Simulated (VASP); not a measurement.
Input of a VASP 6.6.1 run:

INCAR

```
SYSTEM = Na2Ta2AlSi
ALGO     = Normal         ! electronic algorithm
EDIFF    = 1E-7           ! SCF threshold, eV
EDIFFG   = -0.08          ! ionic threshold
ENCUT    = 500            ! plane-wave cutoff, eV
GGA      = PE             ! functional
GGA_COMPAT= .False.      
IBRION   = 2              ! ionic algorithm
ISIF     = 3              ! what is computed and relaxed
ISMEAR   = 0              ! smearing method
LASPH    = .True.         ! aspherical terms in the spheres
LCHARG   = .False.        ! write CHGCAR
LREAL    = .False.        ! projectors in reciprocal space
LWAVE    = .False.        ! write WAVECAR
NELM     = 120            ! most SCF steps
NELMIN   = 4            
NSW      = 36             ! ionic steps
PREC     = Accurate       ! precision mode
SIGMA    = 0.2            ! smearing width, eV
```

File KPOINTS:

```
k-points
0
Gamma
  3 3 3
  0 0 0
```

Contents of POSCAR:

```
Na2Ta2AlSi
1.0
    4.9034442800      0.0000000000      0.0000000000
    0.0000000000      4.9034442800      0.0000000000
    0.0000000000      0.0000000000      5.0640397400
Na Ta Al Si
2 2 1 1
Direct
    0.5000000000      0.5000000000      0.0000000000
    0.0000000000      0.0000000000      0.5000000000
    0.0000000000      0.5000000000      0.0000000000
    0.5000000000      0.0000000000      0.0000000000
    0.0000000000      0.0000000000      0.0000000000
    0.5000000000      0.5000000000      0.5000000000
```

Potentials or basis: VASP PAW PBE potentials, release 64 (Na_pv, Ta_pv, Al, Si).

The run is started by

```bash
$ cat potpaw_PBE.64/Na_pv/POTCAR potpaw_PBE.64/Ta_pv/POTCAR potpaw_PBE.64/Al/POTCAR potpaw_PBE.64/Si/POTCAR > POTCAR
$ mpirun -np 1 vasp_std > vasp.out
```

(1) Predict the relaxed volume.

(2) Estimate the band gap on the k mesh.

(3) Estimate the relaxed cell.

Answers

(1) 23.90 Å³/atom.

(2) zero (an odd number of electrons rules out a gap without spin polarisation).

(3) a = 5.218 Å, b = 5.218 Å, c = 5.265 Å, α = 90.00°, β = 90.00°, γ = 90.00°.

Caveat: the k points lie up to 0.40 Å⁻¹ apart in the final cell, too coarse for converged energies and pressures of a metal; the volume moved by over 15 % at a fixed basis, so the end points are rough; spin-orbit coupling is left out, which moves the levels of the heavy elements.

Run time: the PBE cell relaxation behind this (6 atoms in its input) took 61 s of wall time on one MPI rank of Intel Xeon 8481C. The host was shared with other jobs.
